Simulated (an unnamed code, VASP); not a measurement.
## GaSb: VASP beside the unnamed code

```
CELL_PARAMETERS angstrom
0.00000 3.06588 3.12720
3.06588 0.00000 3.12720
3.06588 3.06588 0.00000
ATOMIC_POSITIONS crystal
Ga 0.00000 0.00000 0.00000
Sb 0.25000 0.25000 0.25000
```

Change from the starting cell: uniaxial_z strain +2.0%.

Alike in both runs: task single point; functional r2SCAN; k mesh 8 × 8 × 8; occupations fermi-dirac, width 0.02 eV; no spin polarisation.

|  | VASP | unnamed code |
| --- | --- | --- |
| version | VASP 6.6.1 | unnamed code |
| potentials or method | VASP PAW PBE potentials, release 64 (Ga_d, Sb_d_GW) | plane waves, PAW |
| plane-wave cutoff (eV) | 550 | 500 |
| valence electrons in the cell | 28 | 28 |

```csv
,VASP,unnamed code,unnamed code less VASP
pressure (GPa),-1.0,-1.0,0.00
"traceless stress, the component that is largest in VASP (GPa)",-0.67,-0.68,-0.009
```

VASP's potentials were made for PBE, not for r2SCAN.

Neither program's run includes spin-orbit coupling.

Cost of the runs:

|  | VASP | unnamed code |
| --- | --- | --- |
| wall time | not given | 5.6 s |
| run on | 1 core | 2 threads |
| processor | AMD EPYC 9R45 (Zen 5) | AMD EPYC 7R13 (Zen 3) |
| launch command | `mpirun -np 1 vasp_std > vasp.out` | `dft run input.yaml --threads 2 --pin off --max-ram 20275MiB --backend cpu --events-out ev --progress --plain --runs-dir out` |

Each run was timed once on a shared host, so it is rough. A run may also have computed things that aren't shown. The unnamed code was a development build. These times show the scale of the cost.
